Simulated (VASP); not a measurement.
# ZnO (Fm-3m) in VASP: single point with HSE06

Aim: the single point of ZnO with HSE06.

Program: VASP 6.6.1. These are calculated values, not measurements. Logs are shortened: lines on timing, memory, paths and dates and some standing lists are left out, and cuts for length are marked.

## 1. The cell of the first run

Symmetry: Fm-3m, No. 225, cubic system. Conventional cell: a = 4.330 Å, b = 4.330 Å, c = 4.330 Å, α = 90.00°, β = 90.00°, γ = 90.00°. Within 2.9 Å of Zn (site symmetry m-3m) lie 6 O at 2.16 Å. O (site symmetry m-3m) has 6 Zn at 2.16 Å within 2.9 Å.

## 2. Single point, HSE06

File POSCAR:

```
ZnO
1.0
    0.0000000000      2.1649350191      2.1649350191
    2.1649350191      0.0000000000      2.1649350191
    2.1649350191      2.1649350191      0.0000000000
Zn O
1 1
Direct
    0.0000000000      0.0000000000      0.0000000000
    0.5000000000      0.5000000000      0.5000000000
```

File INCAR.step1:

```
PREC     = Accurate       # precision mode
ENCUT    = 520            # plane-wave cutoff, eV
EDIFF    = 1E-5           # SCF threshold, eV
ISMEAR   = 0              # smearing method
SIGMA    = 0.02           # smearing width, eV
LREAL    = False          # projectors in reciprocal space
LASPH    = True           # aspherical terms in the spheres
NELM     = 100            # most SCF steps
ALGO     = Normal         # electronic algorithm
ISIF     = 2              # what is computed and relaxed
LWAVE    = True           # write WAVECAR
LCHARG   = False          # write CHGCAR
NBANDS   = 16             # bands
GGA      = PE             # functional
KPAR     = 2
```

File INCAR.step2:

```
PREC     = Accurate       # precision mode
ENCUT    = 520            # plane-wave cutoff, eV
EDIFF    = 1E-7           # SCF threshold, eV
ISMEAR   = 0              # smearing method
SIGMA    = 0.02           # smearing width, eV
LREAL    = False          # projectors in reciprocal space
LASPH    = True           # aspherical terms in the spheres
NELM     = 100            # most SCF steps
ALGO     = Normal         # electronic algorithm
ISIF     = 2              # what is computed and relaxed
LWAVE    = False          # write WAVECAR
LCHARG   = False          # write CHGCAR
GGA      = PE             # functional
LHFCALC  = True           # exact exchange
HFSCREEN = 0.2079         # screening, 1/A
PRECFOCK = Normal       
NBANDS   = 16             # bands
ISTART   = 1            
KPAR     = 2
```

File KPOINTS:

```
Automatic mesh
0
Gamma
  8 8 8
```

Potentials or basis: VASP PAW PBE potentials, release 64 (Zn, O).

Started as:

```bash
> cat potpaw_PBE.64/Zn/POTCAR potpaw_PBE.64/O/POTCAR > POTCAR
> cp INCAR.step1 INCAR
> mpirun -np 2 vasp_std > vasp.out
> cp INCAR.step2 INCAR
> mpirun -np 2 vasp_std > vasp.out
```

OUTCAR:

```text
PREC = Accurate
   ENCUT = 520
   EDIFF = 1E-7
   ISMEAR = 0
   LREAL = False
   LASPH = True
   NELM = 100
   ISIF = 2
   GGA = PE
   LHFCALC = True
   HFSCREEN = 0.2079
   PRECFOCK = Normal
   ISTART = 1

 ion  position               nearest neighbor table
   1  0.000  0.000  0.000-   2 2.16   2 2.16   2 2.16   2 2.16   2 2.16   2 2.16
   2  0.500  0.500  0.500-   1 2.16   1 2.16   1 2.16   1 2.16   1 2.16   1 2.16

  LATTYP: Found a face centered cubic cell.
 ALAT       =     4.3298700382

  Lattice vectors:

 A1 = (   0.0000000000,   2.1649350191,   2.1649350191)
 A2 = (   2.1649350191,   0.0000000000,   2.1649350191)
 A3 = (   2.1649350191,   2.1649350191,   0.0000000000)

Analysis of symmetry for initial positions (statically):
=====================================================================
 Subroutine PRICEL returns:
 Original cell was already a primitive cell.

 Routine SETGRP: Setting up the symmetry group for a
 face centered cubic supercell.

 Subroutine GETGRP returns: Found 48 space group operations
 (whereof 48 operations were pure point group operations)
 out of a pool of 48 trial point group operations.

The static configuration has the point symmetry O_h .

Analysis of symmetry for dynamics (positions and initial velocities):
=====================================================================
 Subroutine PRICEL returns:
 Original cell was already a primitive cell.

 Routine SETGRP: Setting up the symmetry group for a
 face centered cubic supercell.

 Subroutine GETGRP returns: Found 48 space group operations
 (whereof 48 operations were pure point group operations)
 out of a pool of 48 trial point group operations.

The dynamic configuration has the point symmetry O_h .

 Subroutine INISYM returns: Found 48 space group operations
 (whereof 48 operations are pure point group operations),
 and found     1 'primitive' translations

----------------------------------------------------------------------------------------

                                     Primitive cell

  volume of cell :      20.2939

  direct lattice vectors                    reciprocal lattice vectors
     0.000000000  2.164935019  2.164935019    -0.230953814  0.230953814  0.230953814
     2.164935019  0.000000000  2.164935019     0.230953814 -0.230953814  0.230953814
     2.164935019  2.164935019  0.000000000     0.230953814  0.230953814 -0.230953814

  length of vectors
     3.061680466  3.061680466  3.061680466     0.400023740  0.400023740  0.400023740

  position of ions in fractional coordinates (direct lattice)
     0.000000000  0.000000000  0.000000000
[... 88 lines left out ...]
   PSTRESS=    0.0 pullay stress
   NELECT =      18.0000    total number of electrons
   NUPDOWN=      -1.0000    fix difference up-down
   EMIN   =  10.00;   EMAX   =-10.00  energy-range for DOS
   EFERMI =   0.00;   METHOD = LEGACY
   ISMEAR =     0;   SIGMA  =   0.02  broadening in eV -4-tet -1-fermi 0-gaus
   EFERMI_NEDOS =   21; number of points for ismear=-14 and -15
   IALGO  =     38    algorithm
   IMIX   =      1    mixing-type and parameters
     AMIX     =   0.40;   BMIX     =  1.00
     AMIX_MAG =   1.60;   BMIX_MAG =  1.00
  volume/ion in A,a.u.               =      10.15        68.47
  Fermi-wavevector in a.u.,A,eV,Ry     =   1.572935  2.972416 33.662512  2.474125
  Thomas-Fermi vector in A             =   2.674295
   LORBIT       =      0    0 simple, 1 ext, 2 COOP (PROOUT), +10 PAW based schemes
   GGA     = PE    functional components
   LHFCALC =     T    Hartree Fock is set to
   PRECFOCK=normal    Normal, Fast or Accurate (Low or Medium for compatibility)
   ENCUT4O =  -1.0   cutoff for four orbital integrals eV
   NKREDX  =     1    reduce k-point grid by
   NKREDY  =     1    reduce k-point grid by
   NKREDZ  =     1    reduce k-point grid by
   AEXX    =    0.2500 exact exchange contribution
   HFSCREEN=    0.2079 screening length (either q_TF or 0.3 A-1)
   HFSCREENC=   0.2079 screening length for correlation (either q_TF or 0.3 A-1)
   ENCUTFOCK=  -1.0 apply spherical cutoff to Coloumb kernel
   IVDW    =     0    specifies the selected vdW correction
   LEPSILON=     F    determine dielectric tensor
   LRPA    =     F    only Hartree local field effects (RPA)
 non-spin polarized calculation
 Gauss-broadening in eV      SIGMA  =   0.02
  energy-cutoff  :      520.00
  volume of cell :       20.29
 maximum number of plane-waves:       568
  NGX = 18; NGY = 18; NGZ = 18

 number of electron      18.0000011 magnetization

 Free energy of the ion-electron system (eV)
  ---------------------------------------------------
  ext. energy  EPLUGINS =         0.00000000
  ---------------------------------------------------
  free energy    TOTEN  =       -11.08850598 eV

  energy without entropy =      -11.08850598  energy(sigma->0) =      -11.08850598

 E-fermi :   1.3009     XC(G=0):  -9.8654

 val. band max:        1.1127333391   @ k =   0.5000   0.0000   0.0000
 cond. band min:       3.5365400946   @ k =   0.0000   0.0000   0.0000
 fundamental gap:      2.4238067556
 Fermi energy:         1.3009091707

 k-point     1 :       0.0000    0.0000    0.0000
  band No.  band energies     occupation
      1     -18.6118      2.00000
      2      -4.8220      2.00000
      3      -4.8220      2.00000
      4      -4.8220      2.00000
      5      -4.7071      2.00000
      6      -4.7071      2.00000
[... 433 lines left out ...]
      3      -5.4103      2.00000
      4      -5.4018      2.00000
      5      -4.4690      2.00000
      6      -4.4372      2.00000
[... 8 lines left out ...]
     15      24.6676      0.00000
     16      29.2959      0.00000

 [... further k-points ...]

------------------------ aborting loop because EDIFF is reached ----------------------------------------

  FORCE on cell =-STRESS in cart. coord.  units (eV):
  Direction    XX          YY          ZZ          XY          YZ          ZX
  --------------------------------------------------------------------------------------
  -------------------------------------------------------------------------------------
  Total       -0.6878942     -0.6878942     -0.6878942      0.0000000      0.0000000      0.0000000
  in kB      -54.3084788    -54.3084788    -54.3084788      0.0000000      0.0000000      0.0000000
  external PRESSURE =     -54.3084788 kB  Pullay stress =       0.0000000 kB

 VOLUME and BASIS-vectors are now :
 -----------------------------------------------------------------------------
  energy-cutoff  :      520.00
  volume of cell :       20.29
      direct lattice vectors                 reciprocal lattice vectors
     0.000000000  2.164935019  2.164935019    -0.230953814  0.230953814  0.230953814
     2.164935019  0.000000000  2.164935019     0.230953814 -0.230953814  0.230953814
     2.164935019  2.164935019  0.000000000     0.230953814  0.230953814 -0.230953814

 POSITION                                       TOTAL-FORCE (eV/Angst)
 -----------------------------------------------------------------------------------
      0.00000      0.00000      0.00000         0.000000     -0.000000     -0.000000
      2.16494      2.16494      2.16494        -0.000000      0.000000      0.000000
 -----------------------------------------------------------------------------------
    total drift:                               -0.000007     -0.000011     -0.000011

  FREE ENERGIE OF THE ION-ELECTRON SYSTEM (eV)
  ---------------------------------------------------
  free  energy   TOTEN  =       -11.0885059778 eV

  energy  without entropy=      -11.0885059778  energy(sigma->0) =      -11.08850598
```

OUTCAR.step1:

```text
PREC = Accurate
   ENCUT = 520
   EDIFF = 1E-5
   ISMEAR = 0
   LREAL = False
[... 678 lines left out ...]
      0.00000      0.00000      0.00000        -0.000000     -0.000000     -0.000000
      2.16494      2.16494      2.16494         0.000000      0.000000      0.000000
 -----------------------------------------------------------------------------------
    total drift:                                0.000000     -0.000000     -0.000000

  FREE ENERGIE OF THE ION-ELECTRON SYSTEM (eV)
  ---------------------------------------------------
  free  energy   TOTEN  =        -8.6316980597 eV

  energy  without entropy=       -8.6316980597  energy(sigma->0) =       -8.63169806
```

OSZICAR.step1:

```text
N       E                     dE             d eps       ncg     rms          rms(c)
DAV:   1     0.851645976670E+02    0.85165E+02   -0.96910E+03  1008   0.171E+03
DAV:   2    -0.600442237774E+01   -0.91169E+02   -0.83976E+02  1016   0.287E+02
DAV:   3    -0.101114655651E+02   -0.41070E+01   -0.40932E+01  1104   0.611E+01
DAV:   4    -0.101287527928E+02   -0.17287E-01   -0.17287E-01  1120   0.398E+00
DAV:   5    -0.101288059509E+02   -0.53158E-04   -0.53158E-04  1112   0.208E-01    0.901E+00
DAV:   6    -0.865184566673E+01    0.14770E+01   -0.28075E+00  1312   0.511E+01    0.601E+00
DAV:   7    -0.864842767317E+01    0.34180E-02   -0.54364E-01  1080   0.115E+01    0.331E+00
DAV:   8    -0.863454273561E+01    0.13885E-01   -0.70108E-02   976   0.243E+00    0.557E-01
DAV:   9    -0.863156053524E+01    0.29822E-02   -0.63184E-03  1376   0.141E+00    0.874E-02
DAV:  10    -0.863166541010E+01   -0.10487E-03   -0.10697E-03  1000   0.278E-01    0.421E-02
DAV:  11    -0.863169805276E+01   -0.32643E-04   -0.32250E-05  1008   0.749E-02    0.621E-03
DAV:  12    -0.863169805972E+01   -0.69585E-08   -0.12922E-06   544   0.190E-02
   1 F= -.86316981E+01 E0= -.86316981E+01  d E =-.276541E-27
```

Run time: 42 min. Hardware: 2 MPI ranks of Intel Xeon Platinum 8488C (Sapphire Rapids), shared host; peak memory 0.24 GiB.

Results:

* Free energy: -11.0885 eV
* Pressure: -5.4 GPa
* Band gap on the k mesh: 2.42 eV (least direct gap 3.51 eV)

Levels at points of the mesh, in eV from the valence-band top:
| k point | band 7 | band 8 | band 9 | band 10 | band 11 | band 12 |
| --- | --- | --- | --- | --- | --- | --- |
| (0.00, 0.00, 0.00) | -1.08 | -1.08 | -1.08 | 2.42 | 19.77 | 19.77 |
| (0.50, 0.00, 0.00) | -4.28 | 0.00 | 0.00 | 7.14 | 11.23 | 14.78 |
| (0.50, 0.50, 0.00) | -5.22 | -2.59 | -2.59 | 6.13 | 12.76 | 12.89 |

Caveat: the cell stands under tension; the PAW data sets were made with another functional, which shifts forces and pressure a little. A k mesh can miss the band edges.
